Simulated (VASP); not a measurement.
The system is RuF2, a slab with vacuum.

```
Ru F
1.0
     3.22712    0.00000    0.00000
    -1.61356    2.79477    0.00000
     0.00000    0.00000   28.41758
Ru F
1 2
Cartesian
  0.0000 0.0000 9.0000
  0.0000 1.8632 9.9927
  1.6136 0.9316 8.0073
```

Program: VASP 6.6.1. Alike in all runs: task single point; no spin polarisation; cell as given; k mesh 12 × 12 × 1; cutoff (eV) 520.

Problem. Order these runs on this cell by their band gap on the k mesh, lowest first.
A. level r2SCAN; potentials or basis VASP PAW PBE potentials, release 64 (Ru_pv, F); smearing gaussian 0.01 eV
B. level LDA; potentials or basis VASP PAW LDA potentials, release 64 (Ru_pv, F); smearing gaussian 0.01 eV
C. level PBE; potentials or basis VASP PAW PBE potentials, release 64 (Ru_pv, F); smearing fermi-dirac 0.02 eV

Solution. B (0.67 eV), C (0.87 eV), A (1.50 eV).

A k mesh can miss the band edges.

Wall time of the runs with 3 atoms in the input: LDA single point, 2.2 min; PBE single point, 2.2 min; r2SCAN single point, 8 min. They ran on one MPI rank of AMD EPYC 9R14 (Zen 4). The times give a sense of scale, and aren't a controlled comparison. The hosts were shared with other jobs.
